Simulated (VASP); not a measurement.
Input of a VASP 6.6.1 run:

INCAR

```
  PREC = Accurate
  ENCUT = 520
  EDIFF = 1E-7
  ISMEAR = -1
  SIGMA = 0.05
  LREAL = Auto
  LASPH = T
  NELM = 80
  ALGO = Normal
  ISIF = 2
  LWAVE = F
  LCHARG = F
  GGA = PS
  ISYM = 0
  NBANDS = 167
```

The input KPOINTS:

```
Automatic mesh
0
Gamma
  1 1 1
  0.25 0.25 0.25
```

The input POSCAR:

```
Si63S
1.0
   10.8655790000      0.0000000000      0.0000000000
    0.0000000000     10.8655790000      0.0000000000
    0.0000000000      0.0000000000     10.8655790000
Si S
63 1
Direct
    0.0000050000      0.9997140000      0.9999680000
    0.9976930000      0.9972750000      0.4978990000
    0.9977110000      0.4976050000      0.9975540000
    0.0012280000      0.5004050000      0.5006740000
    0.4979200000      0.9972840000      0.9975680000
    0.5006480000      0.0010100000      0.5007080000
    0.5006500000      0.5004120000      0.0013010000
    0.1254080000      0.1251190000      0.1254520000
    0.1241880000      0.1239220000      0.6240140000
    0.1241810000      0.6237500000      0.1241740000
    0.1261880000      0.6260870000      0.6263760000
    0.6240570000      0.1237810000      0.1240540000
    0.6263390000      0.1260210000      0.6263590000
    0.6263270000      0.6260800000      0.1262990000
    0.6234670000      0.6233880000      0.6237070000
    0.2503380000      0.2500180000      0.9997390000
    0.2501380000      0.2498330000      0.4997370000
    0.2491560000      0.7495550000      0.0004740000
    0.2498320000      0.7520320000      0.5015450000
    0.7498200000      0.2489200000      0.0004110000
    0.7524160000      0.2494780000      0.5014580000
    0.7501610000      0.7498230000      0.9992530000
    0.7479530000      0.7476740000      0.4968770000
    0.3753330000      0.3750630000      0.1254760000
    0.3702290000      0.3702570000      0.6352060000
    0.3746060000      0.8740630000      0.1255200000
    0.3748950000      0.8767420000      0.6255730000
    0.8744400000      0.3743320000      0.1254070000
    0.8769430000      0.3746800000      0.6255250000
    0.8750940000      0.8748850000      0.1249990000
    0.8730280000      0.8727530000      0.6253270000
    0.2503480000      0.9993970000      0.2503220000
    0.2491130000      0.0002280000      0.7498870000
    0.2500900000      0.4994860000      0.2501350000
    0.2498290000      0.5012410000      0.7523050000
    0.7498030000      0.0001410000      0.2492120000
    0.7501210000      0.9989440000      0.7501110000
    0.7523340000      0.5011660000      0.2498190000
    0.7479810000      0.4965930000      0.7479980000
    0.3753710000      0.1251740000      0.3753000000
    0.3746090000      0.1252590000      0.8743640000
    0.3702010000      0.6349630000      0.3705350000
    0.3749490000      0.6252590000      0.8769680000
    0.8745040000      0.1251340000      0.3745500000
    0.8750790000      0.1247110000      0.8751220000
    0.8769260000      0.6252430000      0.3749460000
    0.8730700000      0.6250540000      0.8730430000
    0.9996910000      0.2500990000      0.2503050000
    0.0004190000      0.2488490000      0.7498310000
    0.0004120000      0.7495560000      0.2491180000
    0.9991790000      0.7498840000      0.7501440000
    0.4998060000      0.2496650000      0.2499140000
    0.5013970000      0.2497370000      0.7521420000
    0.5013910000      0.7518760000      0.2500150000
    0.4968350000      0.7478460000      0.7480890000
    0.1254340000      0.3750620000      0.3753550000
    0.1255400000      0.3742230000      0.8743640000
    0.1255100000      0.8740680000      0.3745390000
    0.1250030000      0.8748130000      0.8751260000
    0.6357920000      0.3694510000      0.3698040000
    0.6254670000      0.3747010000      0.8769220000
    0.6254630000      0.8766320000      0.3749920000
    0.6254040000      0.8727600000      0.8730730000
    0.4975430000      0.4975640000      0.4978620000
```

Potentials or basis: VASP PAW PBE potentials, release 64 (Si, S).

Command:

```sh
$ cat potpaw_PBE.64/Si/POTCAR potpaw_PBE.64/S/POTCAR > POTCAR
$ mpirun -np 1 vasp_std > vasp.out
```

Task: Predict the pressure.

Result: 0.0 GPa.

Task: What does it give for the band gap on the k mesh?

Result: 0.35 eV.

Forces in eV/Å, atoms in the order of the input:
```
Si   0.052  0.050  0.057
Si   0.110  0.111  0.193
Si   0.109  0.193  0.110
Si   0.048  0.043  0.043
Si   0.192  0.110  0.109
Si   0.044  0.046  0.041
Si   0.044  0.043  0.043
Si  -0.021 -0.020 -0.024
Si  -0.046 -0.045 -0.072
Si  -0.044 -0.073 -0.044
Si  -0.064 -0.046 -0.046
Si  -0.069 -0.042 -0.042
Si  -0.046 -0.064 -0.048
Si  -0.046 -0.048 -0.063
Si   0.137  0.133  0.132
Si   0.022  0.017  0.080
Si   0.065  0.063  0.111
Si   0.003  0.013  0.070
Si  -0.038  0.017  0.158
Si   0.013  0.000  0.071
Si   0.018 -0.038  0.162
Si   0.005  0.005  0.066
Si   0.008  0.009  0.174
Si  -0.034 -0.033 -0.008
Si  -0.136 -0.144 -0.365
Si  -0.109 -0.021 -0.041
Si  -0.020 -0.024 -0.018
Si  -0.022 -0.109 -0.041
Si  -0.026 -0.021 -0.017
Si  -0.024 -0.025 -0.034
Si  -0.063 -0.059 -0.135
Si   0.018  0.081  0.019
Si   0.002  0.071  0.013
Si   0.065  0.112  0.067
Si  -0.036  0.159  0.015
Si   0.012  0.072 -0.002
Si   0.005  0.068  0.006
Si   0.018  0.162 -0.040
Si   0.008  0.174  0.010
Si  -0.036 -0.007 -0.034
Si  -0.105 -0.043 -0.019
Si  -0.134 -0.366 -0.144
Si  -0.021 -0.016 -0.024
Si  -0.020 -0.044 -0.104
Si  -0.022 -0.031 -0.027
Si  -0.025 -0.017 -0.021
Si  -0.063 -0.135 -0.061
Si   0.080  0.014  0.020
Si   0.070  0.005  0.013
Si   0.071  0.013  0.004
Si   0.066  0.004  0.007
Si   0.111  0.060  0.065
Si   0.157 -0.036  0.019
Si   0.157  0.018 -0.036
Si   0.170  0.007  0.008
Si  -0.009 -0.033 -0.035
Si  -0.042 -0.108 -0.022
Si  -0.041 -0.022 -0.108
Si  -0.035 -0.020 -0.025
Si  -0.382 -0.127 -0.129
Si  -0.016 -0.021 -0.023
Si  -0.017 -0.022 -0.021
Si  -0.134 -0.061 -0.063
S    0.066  0.050  0.050
```

Caveat: the PAW data sets were made with another functional, which shifts forces and pressure a little.

Cost: the PBEsol single point behind this (64 atoms in its input) took 47 min on one MPI rank of AMD EPYC (Zen 3). The host was shared, so the time is rough.
